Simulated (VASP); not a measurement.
# Pd (Fm-3m) in VASP: notebook

Pd is run at these levels: PBE; tasks: single point.

All numbers are computed with VASP 6.6.1; they aren't measurements. Logs are shortened: lines on timing, memory, paths and dates and some standing lists are left out, and cuts for length are marked.

### Step 1. The cell of the first run

The structure is cubic, space group Fm-3m (No. 225). The conventional cell has a = 3.971 Å, b = 3.971 Å, c = 3.971 Å, α = 90.00°, β = 90.00°, γ = 90.00°. Within 3.7 Å of Pd (site symmetry m-3m) lie 12 Pd at 2.81 Å.

### Step 2. Single point, PBE (15.65 Å³/atom)

Contents of INCAR:

```
SYSTEM = Pd
PREC     = Accurate       ! precision mode
ENCUT    = 520            ! plane-wave cutoff, eV
EDIFF    = 1E-6           ! SCF threshold, eV
ISMEAR   = -1             ! smearing method
SIGMA    = 0.08           ! smearing width, eV
LREAL    = .FALSE.        ! projectors in reciprocal space
LASPH    = .TRUE.         ! aspherical terms in the spheres
NELM     = 60             ! most SCF steps
ALGO     = Normal         ! electronic algorithm
ISIF     = 2              ! what is computed and relaxed
LWAVE    = .FALSE.        ! write WAVECAR
LCHARG   = .FALSE.        ! write CHGCAR
GGA      = PE             ! functional
NBANDS   = 11             ! bands
```

Contents of KPOINTS:

```
regular mesh
0
G
  19 19 19
  0 0 0
```

Contents of POSCAR:

```
Pd
1.0
    0.0000000000      1.9854159763      1.9854159763
    1.9854159763      0.0000000000      1.9854159763
    1.9854159763      1.9854159763      0.0000000000
Pd
1
Direct
    0.0000000000      0.0000000000      0.0000000000
```

Potentials or basis: VASP PAW PBE potentials, release 64 (Pd).

The run is started by

```console
> cat potpaw_PBE.64/Pd/POTCAR > POTCAR
> mpirun -np 1 vasp_std > vasp.out
```

OUTCAR:

```text
SYSTEM = Pd
   PREC = Accurate
   ENCUT = 520
   EDIFF = 1E-6
   ISMEAR = -1
   LREAL = .FALSE.
   LASPH = .TRUE.
   NELM = 60
   ISIF = 2
   GGA = PE

 ion  position               nearest neighbor table
   1  0.000  0.000  0.000-

  LATTYP: Found a face centered cubic cell.
 ALAT       =     3.9708319526

  Lattice vectors:

 A1 = (   0.0000000000,   1.9854159763,   1.9854159763)
 A2 = (   1.9854159763,   0.0000000000,   1.9854159763)
 A3 = (   1.9854159763,   1.9854159763,   0.0000000000)

Analysis of symmetry for initial positions (statically):
=====================================================================
 Subroutine PRICEL returns:
 Original cell was already a primitive cell.

 Routine SETGRP: Setting up the symmetry group for a
 face centered cubic supercell.

 Subroutine GETGRP returns: Found 48 space group operations
 (whereof 48 operations were pure point group operations)
 out of a pool of 48 trial point group operations.

The static configuration has the point symmetry O_h .

Analysis of symmetry for dynamics (positions and initial velocities):
=====================================================================
 Subroutine PRICEL returns:
 Original cell was already a primitive cell.

 Routine SETGRP: Setting up the symmetry group for a
 face centered cubic supercell.

 Subroutine GETGRP returns: Found 48 space group operations
 (whereof 48 operations were pure point group operations)
 out of a pool of 48 trial point group operations.

The dynamic configuration has the point symmetry O_h .

 Subroutine INISYM returns: Found 48 space group operations
 (whereof 48 operations are pure point group operations),
 and found     1 'primitive' translations

----------------------------------------------------------------------------------------

                                     Primitive cell

  volume of cell :      15.6525

  direct lattice vectors                    reciprocal lattice vectors
     0.000000000  1.985415976  1.985415976    -0.251836394  0.251836394  0.251836394
     1.985415976  0.000000000  1.985415976     0.251836394 -0.251836394  0.251836394
     1.985415976  1.985415976  0.000000000     0.251836394  0.251836394 -0.251836394

  length of vectors
     2.807802201  2.807802201  2.807802201     0.436193430  0.436193430  0.436193430

  position of ions in fractional coordinates (direct lattice)
     0.000000000  0.000000000  0.000000000

  ion indices of the primitive-cell ions
   primitive index   ion index
                 1           1

----------------------------------------------------------------------------------------

 KPOINTS: regular mesh

Automatic generation of k-mesh.
 Grid dimensions read from file:
 generate k-points for:   19   19   19

 Generating k-lattice:

  Cartesian coordinates                     Fractional coordinates (reciprocal lattice)
    -0.013254547  0.013254547  0.013254547     0.052631579  0.000000000  0.000000000
     0.013254547 -0.013254547  0.013254547     0.000000000  0.052631579  0.000000000
     0.013254547  0.013254547 -0.013254547     0.000000000  0.000000000  0.052631579

  Length of vectors
     0.022957549  0.022957549  0.022957549

  Shift w.r.t. Gamma in fractional coordinates (k-lattice)
     0.000000000  0.000000000  0.000000000

 Subroutine IBZKPT returns following result:
 ===========================================

 Found    220 irreducible k-points:

 Following reciprocal coordinates:
            Coordinates               Weight
  0.000000  0.000000  0.000000      1.000000
  0.052632  0.000000  0.000000      8.000000
  0.105263  0.000000  0.000000      8.000000
  0.157895  0.000000  0.000000      8.000000
  0.210526  0.000000  0.000000      8.000000
  0.263158  0.000000  0.000000      8.000000
[... 16 lines left out ...]
 -0.315789  0.052632  0.000000     24.000000
 -0.263158  0.052632  0.000000     24.000000
 [... further k-points ...]
   k-points           NKPTS =    220   k-points in BZ     NKDIM =    220   number of bands    NBANDS=     11
   number of dos      NEDOS =    301   number of ions     NIONS =      1
   total plane-waves  NPLWV =  13824
   dimension x,y,z NGX =    24 NGY =   24 NGZ =   24
   dimension x,y,z NGXF=    48 NGYF=   48 NGZF=   48
   ions per type =               1
   NGX,Y,Z   is equivalent  to a cutoff of  14.21, 14.21, 14.21 a.u.
   NGXF,Y,Z  is equivalent  to a cutoff of  28.42, 28.42, 28.42 a.u.
 SYSTEM =  Pd
   PREC   = accura    normal or accurate (medium, high low for compatibility)
   ISTART =      0    job   : 0-new  1-cont  2-samecut
   ICHARG =      2    charge: 1-file 2-atom 10-const
   ISPIN  =      1    spin polarized calculation?
   LNONCOLLINEAR =      F non collinear calculations
   LSORBIT =      F    spin-orbit coupling
   LASPH  =      T    aspherical Exc in radial PAW
   ENCUT  =  520.0 eV  38.22 Ry    6.18 a.u.   5.22  5.22  5.22*2*pi/ulx,y,z
   NELM   =     60;   NELMIN=  2; NELMDL= -5     # of ELM steps
   EDIFF  = 0.1E-05   stopping-criterion for ELM
   LREAL  =      F    real-space projection
   EDIFFG = 0.1E-04   stopping-criterion for IOM
   NSW    =      0    number of steps for IOM
   IBRION =     -1    ionic relax: 0-MD 1-quasi-New 2-CG
   NFREE  =      0    steps in history (QN), initial steepest desc. (CG)
   ISIF   =      2    stress and relaxation
   ISYM   =      2    0-nonsym 1-usesym 2-fastsym
   POTIM  = 0.5000    time-step for ionic-motion
   TEBEG  =    0.0;   TEEND  =   0.0 temperature during run
   PSTRESS=    0.0 pullay stress
   NELECT =      10.0000    total number of electrons
   NUPDOWN=      -1.0000    fix difference up-down
   EMIN   =  10.00;   EMAX   =-10.00  energy-range for DOS
   EFERMI =   0.00;   METHOD = LEGACY
   ISMEAR =    -1;   SIGMA  =   0.08  broadening in eV -4-tet -1-fermi 0-gaus
   EFERMI_NEDOS =   21; number of points for ismear=-14 and -15
   IALGO  =     38    algorithm
   IMIX   =      4    mixing-type and parameters
     AMIX     =   0.40;   BMIX     =  1.00
     AMIX_MAG =   1.60;   BMIX_MAG =  1.00
  volume/ion in A,a.u.               =      15.65       105.63
  Fermi-wavevector in a.u.,A,eV,Ry     =   1.409981  2.664478 27.049021  1.988047
  Thomas-Fermi vector in A             =   2.531982
   LORBIT       =      0    0 simple, 1 ext, 2 COOP (PROOUT), +10 PAW based schemes
   GGA     = PE    functional components
   LHFCALC =     F    Hartree Fock is set to
   AEXX    =    0.0000 exact exchange contribution
   IVDW    =     0    specifies the selected vdW correction
   LEPSILON=     F    determine dielectric tensor
   LRPA    =     F    only Hartree local field effects (RPA)
 non-spin polarized calculation
  energy-cutoff  :      520.00
  volume of cell :       15.65
 maximum number of plane-waves:       440
 NGX is ok and might be reduce to    24
   NGX = 11   NGY = 11   NGZ = 11

 number of electron      10.0000001 magnetization

 Free energy of the ion-electron system (eV)
  ---------------------------------------------------
  ext. energy  EPLUGINS =         0.00000000
  ---------------------------------------------------
  free energy    TOTEN  =        -5.23713272 eV

  energy without entropy =       -5.19032087  energy(sigma->0) =       -5.21372680

 E-fermi :   8.8391     XC(G=0): -12.8163

 val. band max:        8.8383945699   @ k =  -0.3684   0.4211   0.0526
 cond. band min:       8.8441594253   @ k =  -0.4737   0.3158   0.0526
 fundamental gap:      0.0057648553
 Fermi energy:         8.8390528647

 k-point     1 :       0.0000    0.0000    0.0000
  band No.  band energies     occupation
      1       2.1236      2.00000
      2       6.2380      2.00000
      3       6.2380      2.00000
      4       6.2380      2.00000
      5       7.6968      2.00000
      6       7.6968      2.00000
      7      25.9607      0.00000
      8      30.3984      0.00000
      9      30.3984      0.00000
     10      30.3984      0.00000
     11      35.1291      0.00000

 k-point     2 :       0.0526    0.0000    0.0000
  band No.  band energies     occupation
      1       2.2195      2.00000
      2       6.2055      2.00000
      3       6.2703      2.00000
      4       6.2703      2.00000
      5       7.6817      2.00000
      6       7.6817      2.00000
      7      26.0513      0.00000
      8      29.7059      0.00000
      9      30.4976      0.00000
     10      30.4976      0.00000
     11      35.3290      0.00000

 k-point     3 :       0.1053    0.0000    0.0000
  band No.  band energies     occupation
      1       2.4984      2.00000
      2       6.1227      2.00000
      3       6.3561      2.00000
      4       6.3561      2.00000
      5       7.6485      2.00000
      6       7.6485      2.00000
      7      26.2358      0.00000
      8      28.2894      0.00000
      9      30.7776      0.00000
     10      30.7776      0.00000
     11      35.5649      0.00000

 k-point     4 :       0.1579    0.0000    0.0000
  band No.  band energies     occupation
      1       2.9277      2.00000
      2       6.0370      2.00000
      3       6.4581      2.00000
      4       6.4581      2.00000
      5       7.6373      2.00000
      6       7.6373      2.00000
      7      25.8654      0.00000
      8      27.2048      0.00000
      9      31.1792      0.00000
     10      31.1792      0.00000
     11      34.5206      0.00000

 k-point     5 :       0.2105    0.0000    0.0000
  band No.  band energies     occupation
      1       3.4269      2.00000
      2       6.0457      2.00000
      3       6.5159      2.00000
      4       6.5159      2.00000
      5       7.7088      2.00000
      6       7.7088      2.00000
      7      24.2588      0.00000
      8      27.0532      0.00000
      9      31.5650      0.00000
     10      31.5650      0.00000
     11      33.9578      0.00000
[... 211 lines left out ...]
 k-point    21 :      -0.4211    0.0526    0.0000
  band No.  band energies     occupation
      1       4.0553      2.00000
      2       6.1875      2.00000
      3       6.2704      2.00000
      4       8.2583      1.99859
      5       8.6214      1.87650
      6       9.9292      0.00000
      7      16.4923      0.00000
      8      25.4572      0.00000
      9      28.7682      0.00000
     10      29.6979      0.00000
     11      35.2022      0.00000

 k-point    22 :      -0.3684    0.0526    0.0000
  band No.  band energies     occupation
      1       4.0987      2.00000
      2       6.2616      2.00000
      3       6.3315      2.00000
      4       7.8015      2.00000
      5       8.3783      1.99372
      6       9.1945      0.02326
      7      18.0124      0.00000
      8      25.7381      0.00000
      9      29.0292      0.00000
     10      30.5489      0.00000
     11      34.7510      0.00000

 k-point    23 :      -0.3158    0.0526    0.0000
  band No.  band energies     occupation
      1       4.1152      2.00000
      2       6.3542      2.00000
      3       6.4214      2.00000
      4       7.0620      2.00000
      5       8.0801      1.99985
      6       8.6630      1.80058
      7      19.8350      0.00000
      8      26.1446      0.00000
      9      29.5088      0.00000
     10      31.6797      0.00000
     11      34.0327      0.00000

 k-point    24 :      -0.2632    0.0526    0.0000
  band No.  band energies     occupation
      1       4.0039      2.00000
      2       6.3112      2.00000
      3       6.5151      2.00000
      4       6.5209      2.00000
      5       7.7847      2.00000
      6       8.2817      1.99812
      7      21.7688      0.00000
      8      26.5847      0.00000
      9      30.0652      0.00000
     10      32.9161      0.00000
     11      33.2332      0.00000

 [... further k-points ...]
[... 5 lines left out ...]
  --------------------------------------------------------------------------------------
  -------------------------------------------------------------------------------------
  Total       -0.3248204     -0.3248204     -0.3248204      0.0000000      0.0000000      0.0000000
  in kB      -33.2482889    -33.2482889    -33.2482889      0.0000000      0.0000000      0.0000000
  external PRESSURE =     -33.2482889 kB  Pullay stress =       0.0000000 kB

 VOLUME and BASIS-vectors are now :
 -----------------------------------------------------------------------------
  energy-cutoff  :      520.00
  volume of cell :       15.65
      direct lattice vectors                 reciprocal lattice vectors
     0.000000000  1.985415976  1.985415976    -0.251836394  0.251836394  0.251836394
     1.985415976  0.000000000  1.985415976     0.251836394 -0.251836394  0.251836394
     1.985415976  1.985415976  0.000000000     0.251836394  0.251836394 -0.251836394

 POSITION                                       TOTAL-FORCE (eV/Angst)
 -----------------------------------------------------------------------------------
      0.00000      0.00000      0.00000         0.000000      0.000000      0.000000
 -----------------------------------------------------------------------------------
    total drift:                               -0.000000     -0.000000     -0.000000

  FREE ENERGIE OF THE ION-ELECTRON SYSTEM (eV)
  ---------------------------------------------------
  free  energy   TOTEN  =        -5.2371327182 eV

  energy  without entropy=       -5.1903208741  energy(sigma->0) =       -5.21372680
```

It took 22 s on 1 thread of Intel Xeon Platinum 8259CL at 2.50GHz (Skylake/Cascade Lake), shared host; peak memory 0.16 GiB.

Results:

```
Free energy            : -5.2371 eV
Pressure               : -3.3 GPa
Band gap on the k mesh : zero (bands 5 and 6 overlap by 1.42 eV)
```

Caveat: the cell stands under tension.

### Step 3. Single point, PBE (16.27 Å³/atom)

This run uses another cell than the first one, of 16.27 Å³/atom.

Contents of INCAR:

```
ALGO     = Normal         # electronic algorithm
EDIFF    = 1E-7           # SCF threshold, eV
ENCUT    = 520            # plane-wave cutoff, eV
GGA      = PE             # functional
ISIF     = 2              # what is computed and relaxed
ISMEAR   = -1             # smearing method
LASPH    = T              # aspherical terms in the spheres
LCHARG   = F              # write CHGCAR
LREAL    = F              # projectors in reciprocal space
LWAVE    = F              # write WAVECAR
NBANDS   = 11             # bands
NELM     = 100            # most SCF steps
PREC     = Accurate       # precision mode
SIGMA    = 0.08           # smearing width, eV
```

Contents of KPOINTS:

```
k-points
0
Gamma
  19 19 19
```

Contents of POSCAR:

```
Pd
1.0
    0.0000000000      2.0110370729      2.0110370729
    2.0110370729      0.0000000000      2.0110370729
    2.0110370729      2.0110370729      0.0000000000
Pd
1
Direct
    0.0000000000      0.0000000000      0.0000000000
```

Potentials or basis: VASP PAW PBE potentials, release 64 (Pd).

The run is started by

```console
> cat potpaw_PBE.64/Pd/POTCAR > POTCAR
> mpirun -np 1 vasp_std > vasp.out
```

It took 24 s on 1 thread of Intel Xeon Platinum 8259CL at 2.50GHz (Skylake/Cascade Lake), shared host; peak memory 0.17 GiB.

It converged, with:

| Item | Value |
| --- | --- |
| Free energy | -5.2145 eV |
| Pressure | -8.4 GPa |
| Band gap on the k mesh | zero (bands 5 and 6 overlap by 1.33 eV) |

Levels at points of the mesh, in eV from the Fermi level:
| k point | band 1 | band 2 | band 3 | band 4 | band 5 | band 6 | band 7 | band 8 | band 9 | band 10 |
| --- | --- | --- | --- | --- | --- | --- | --- | --- | --- | --- |
| (0.00, 0.00, 0.00) | -6.43 | -2.45 | -2.45 | -2.45 | -1.08 | -1.08 | 17.07 | 21.30 | 21.30 | 21.30 |

Caveat: the cell stands under tension.
